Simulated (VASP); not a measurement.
# InGaSe (R-3m) in VASP: single point with PBE

Aim: the single point of InGaSe with PBE.

Program: VASP 6.6.1. These are calculated values, not measurements. Logs are shortened: lines on timing, memory, paths and dates and some standing lists are left out, and cuts for length are marked.

## 1. The cell of the first run

The structure is trigonal, space group R-3m (No. 166). Conventional cell: a = 5.408 Å, b = 5.408 Å, c = 16.905 Å, α = 90.00°, β = 90.00°, γ = 120.00°. In (site symmetry 3m) has 4 Se at 2.75 to 3.13 Å and 4 Ga at 2.79 to 3.13 Å within 3.6 Å. Ga (site symmetry 3m) has 1 Ga at 2.68 Å and 4 In at 2.79 to 3.13 Å and 3 Se at 3.12 Å within 3.5 Å. Within 3.6 Å of Se (site symmetry 3m) lie 4 In at 2.75 to 3.13 Å and 3 Ga at 3.12 Å and 1 Se at 3.14 Å.

The cell was generated, and may not be a known phase.

## 2. Single point, PBE

Contents of INCAR:

```
PREC = Accurate
ENCUT = 500
EDIFF = 1E-6
ISMEAR = 0
SIGMA = 0.15
LREAL = False
LASPH = True
NELM = 120
ALGO = Normal
ISIF = 2
LWAVE = False
LCHARG = False
GGA = PE
NBANDS = 41
GGA_COMPAT = False
```

Contents of KPOINTS:

```
regular mesh
0
Gamma
  3 3 3
```

Contents of POSCAR:

```
InGaSe
1.0
    2.7038610937      1.5610749283      5.6349439910
   -2.7038610937      1.5610749283      5.6349439910
    0.0000000000     -3.1221498627      5.6349439893
In Ga Se
2 2 2
Direct
    0.7446047072      0.7446047072      0.7446047072
    0.2553952928      0.2553952928      0.2553952928
    0.5793647625      0.5793647625      0.5793647625
    0.4206352375      0.4206352375      0.4206352375
    0.0928999414      0.0928999414      0.0928999414
    0.9071000586      0.9071000586      0.9071000586
```

Potentials or basis: VASP PAW PBE potentials, release 64 (In_d, Ga_d, Se).

Started as:

```sh
> cat potpaw_PBE.64/In_d/POTCAR potpaw_PBE.64/Ga_d/POTCAR potpaw_PBE.64/Se/POTCAR > POTCAR
> mpirun -np 1 vasp_std > vasp.out
```

OUTCAR:

```text
PREC = Accurate
   ENCUT = 500
   EDIFF = 1E-6
   ISMEAR = 0
   LREAL = False
   LASPH = True
   NELM = 120
   ISIF = 2
   GGA = PE

 ion  position               nearest neighbor table
   1  0.745  0.745  0.745-   6 2.75   3 2.79   4 3.13   4 3.13   4 3.13   5 3.13   5 3.13   5 3.13

   2  0.255  0.255  0.255-   5 2.75   4 2.79   3 3.13   3 3.13   3 3.13   6 3.13   6 3.13   6 3.13

   3  0.579  0.579  0.579-   4 2.68   1 2.79   2 3.13   2 3.13   2 3.13
   4  0.421  0.421  0.421-   3 2.68   2 2.79   1 3.13   1 3.13   1 3.13
   5  0.093  0.093  0.093-   2 2.75   1 3.13   1 3.13   1 3.13
   6  0.907  0.907  0.907-   1 2.75   2 3.13   2 3.13   2 3.13

  LATTYP: Found a trigonal (rhomboedric) cell.
 ALAT       =     6.4420814592
 COS(alpha) =     0.6476726764

  Lattice vectors:

 A1 = (   2.7038610937,   1.5610749283,   5.6349439910)
 A2 = (  -2.7038610937,   1.5610749283,   5.6349439910)
 A3 = (   0.0000000000,  -3.1221498627,   5.6349439893)

Analysis of symmetry for initial positions (statically):
=====================================================================
 Subroutine PRICEL returns:
 Original cell was already a primitive cell.

 Routine SETGRP: Setting up the symmetry group for a
 trigonal (rhombohedral) supercell.

 Subroutine GETGRP returns: Found 12 space group operations
 (whereof 12 operations were pure point group operations)
 out of a pool of 12 trial point group operations.

The static configuration has the point symmetry D_3d.

Analysis of symmetry for dynamics (positions and initial velocities):
=====================================================================
 Subroutine PRICEL returns:
 Original cell was already a primitive cell.

 Routine SETGRP: Setting up the symmetry group for a
 trigonal (rhombohedral) supercell.

 Subroutine GETGRP returns: Found 12 space group operations
 (whereof 12 operations were pure point group operations)
 out of a pool of 12 trial point group operations.

The dynamic configuration has the point symmetry D_3d.

 Subroutine INISYM returns: Found 12 space group operations
 (whereof 12 operations are pure point group operations),
 and found     1 'primitive' translations

----------------------------------------------------------------------------------------

                                     Primitive cell

  volume of cell :     142.7082

  direct lattice vectors                    reciprocal lattice vectors
[... 78 lines left out ...]
   EDIFFG = 0.1E-04   stopping-criterion for IOM
   NSW    =      0    number of steps for IOM
   IBRION =     -1    ionic relax: 0-MD 1-quasi-New 2-CG
   NFREE  =      0    steps in history (QN), initial steepest desc. (CG)
   ISIF   =      2    stress and relaxation
   ISYM   =      2    0-nonsym 1-usesym 2-fastsym
   POTIM  = 0.5000    time-step for ionic-motion
   TEBEG  =    0.0;   TEEND  =   0.0 temperature during run
   PSTRESS=    0.0 pullay stress
   NELECT =      64.0000    total number of electrons
   NUPDOWN=      -1.0000    fix difference up-down
   EMIN   =  10.00;   EMAX   =-10.00  energy-range for DOS
   EFERMI =   0.00;   METHOD = LEGACY
   ISMEAR =     0;   SIGMA  =   0.15  broadening in eV -4-tet -1-fermi 0-gaus
   EFERMI_NEDOS =   21; number of points for ismear=-14 and -15
   IALGO  =     38    algorithm
   IMIX   =      4    mixing-type and parameters
     AMIX     =   0.40;   BMIX     =  1.00
     AMIX_MAG =   1.60;   BMIX_MAG =  1.00
  volume/ion in A,a.u.               =      23.78       160.51
  Fermi-wavevector in a.u.,A,eV,Ry     =   1.253098  2.368013 21.364623  1.570256
  Thomas-Fermi vector in A             =   2.386967
   LORBIT       =      0    0 simple, 1 ext, 2 COOP (PROOUT), +10 PAW based schemes
   GGA     = PE    functional components
   LHFCALC =     F    Hartree Fock is set to
   AEXX    =    0.0000 exact exchange contribution
   IVDW    =     0    specifies the selected vdW correction
   LEPSILON=     F    determine dielectric tensor
   LRPA    =     F    only Hartree local field effects (RPA)
 non-spin polarized calculation
 Gauss-broadening in eV      SIGMA  =   0.15
  energy-cutoff  :      500.00
  volume of cell :      142.71
 maximum number of plane-waves:      3631
   NGX = 23   NGY = 23   NGZ = 23

 number of electron      64.0000004 magnetization

 Free energy of the ion-electron system (eV)
  ---------------------------------------------------
  ext. energy  EPLUGINS =         0.00000000
  ---------------------------------------------------
  free energy    TOTEN  =       -18.70309624 eV

  energy without entropy =      -18.67912732  energy(sigma->0) =      -18.69111178

 E-fermi :   5.4974     XC(G=0): -10.0618

 val. band max:        5.3497258359   @ k =   0.3333  -0.0000  -0.0000
 cond. band min:       5.5346439253   @ k =   0.0000   0.0000   0.0000
 fundamental gap:      0.1849180894
 Fermi energy:         5.4974385782

 k-point     1 :       0.0000    0.0000    0.0000
  band No.  band energies     occupation
      1      -9.7241      2.00000
      2      -9.5916      2.00000
      3      -9.5916      2.00000
      4      -9.5737      2.00000
      5      -9.5737      2.00000
      6      -9.5677      2.00000
[... 253 lines left out ...]
     40      10.3797      0.00000
     41      10.8620      0.00000

------------------------ aborting loop because EDIFF is reached ----------------------------------------

  FORCE on cell =-STRESS in cart. coord.  units (eV):
  Direction    XX          YY          ZZ          XY          YZ          ZX
  --------------------------------------------------------------------------------------
  -------------------------------------------------------------------------------------
  Total        0.0772624      0.0772624      0.2096034     -0.0000000     -0.0000000      0.0000000
  in kB        0.8674211      0.8674211      2.3532055     -0.0000000     -0.0000000      0.0000000
  external PRESSURE =       1.3626826 kB  Pullay stress =       0.0000000 kB

 VOLUME and BASIS-vectors are now :
 -----------------------------------------------------------------------------
  energy-cutoff  :      500.00
  volume of cell :      142.71
      direct lattice vectors                 reciprocal lattice vectors
     2.703861094  1.561074928  5.634943991     0.184920742  0.106764040  0.059154684
    -2.703861094  1.561074928  5.634943991    -0.184920742  0.106764040  0.059154684
     0.000000000 -3.122149863  5.634943989     0.000000000 -0.213528080  0.059154684

 POSITION                                       TOTAL-FORCE (eV/Angst)
 -----------------------------------------------------------------------------------
      0.00000     -0.00000     12.58742         0.000000      0.000000     -0.001057
      0.00000     -0.00000      4.31741         0.000000     -0.000000      0.001057
      0.00000     -0.00000      9.79406         0.000000      0.000000     -0.020635
      0.00000     -0.00000      7.11077         0.000000     -0.000000      0.020635
      0.00000     -0.00000      1.57046         0.000000      0.000000     -0.005723
      0.00000     -0.00000     15.33437         0.000000     -0.000000      0.005723
 -----------------------------------------------------------------------------------
    total drift:                               -0.000000      0.000000      0.000000

  FREE ENERGIE OF THE ION-ELECTRON SYSTEM (eV)
  ---------------------------------------------------
  free  energy   TOTEN  =       -18.7030962415 eV

  energy  without entropy=      -18.6791273241  energy(sigma->0) =      -18.69111178
```

OSZICAR:

```text
N       E                     dE             d eps       ncg     rms          rms(c)
DAV:   1     0.592093075316E+03    0.59209E+03   -0.29169E+04   500   0.217E+03
DAV:   2     0.753100913723E+02   -0.51678E+03   -0.49837E+03   492   0.544E+02
DAV:   3    -0.135349131581E+02   -0.88845E+02   -0.84840E+02   578   0.196E+02
DAV:   4    -0.188690017933E+02   -0.53341E+01   -0.52807E+01   581   0.472E+01
DAV:   5    -0.190358607812E+02   -0.16686E+00   -0.16655E+00   664   0.909E+00    0.631E+00
DAV:   6    -0.187114421666E+02    0.32442E+00   -0.60987E-01   640   0.103E+01    0.358E+00
DAV:   7    -0.187043690809E+02    0.70731E-02   -0.24356E-01   728   0.333E+00    0.115E+00
DAV:   8    -0.187029681333E+02    0.14009E-02   -0.25274E-02   664   0.130E+00    0.542E-01
DAV:   9    -0.187030742696E+02   -0.10614E-03   -0.42220E-03   584   0.442E-01    0.155E-01
DAV:  10    -0.187030848250E+02   -0.10555E-04   -0.55404E-04   664   0.205E-01    0.107E-01
DAV:  11    -0.187031045486E+02   -0.19724E-04   -0.13711E-04   776   0.565E-02    0.405E-02
DAV:  12    -0.187030965862E+02    0.79624E-05   -0.18815E-05   656   0.517E-02    0.800E-03
DAV:  13    -0.187030962415E+02    0.34478E-06   -0.60674E-06   632   0.138E-02
   1 F= -.18703096E+02 E0= -.18691112E+02  d E =-.239689E-01
```

It took 64 s on 1 thread of Intel Xeon 8481C, shared host; peak memory 0.32 GiB.

Results:

- Free energy: -18.7031 eV
- Pressure: 0.1 GPa
- Largest force: 0.021 eV/Å
- Band gap on the k mesh: zero (bands 32 and 33 overlap by 1.17 eV)

Forces on the atoms (eV/Å):
```
In   0.000  0.000 -0.001
In   0.000  0.000  0.001
Ga   0.000  0.000 -0.021
Ga   0.000  0.000  0.021
Se   0.000  0.000 -0.006
Se   0.000  0.000  0.006
```

Levels at points of the mesh, in eV from the Fermi level:
| k point | band 28 | band 29 | band 30 | band 31 | band 32 | band 33 | band 34 | band 35 | band 36 | band 37 |
| --- | --- | --- | --- | --- | --- | --- | --- | --- | --- | --- |
| (0.00, 0.00, 0.00) | -3.14 | -3.13 | -3.13 | -2.77 | -0.52 | -0.52 | 0.04 | 0.04 | 0.26 | 2.14 |

Caveat: the k points lie up to 0.46 Å⁻¹ apart, too coarse for converged energies and pressures of a metal; spin-orbit coupling is left out, which moves the levels of the heavy elements.

The gap in the log of VASP goes by the Fermi energy; the results here count the filled bands.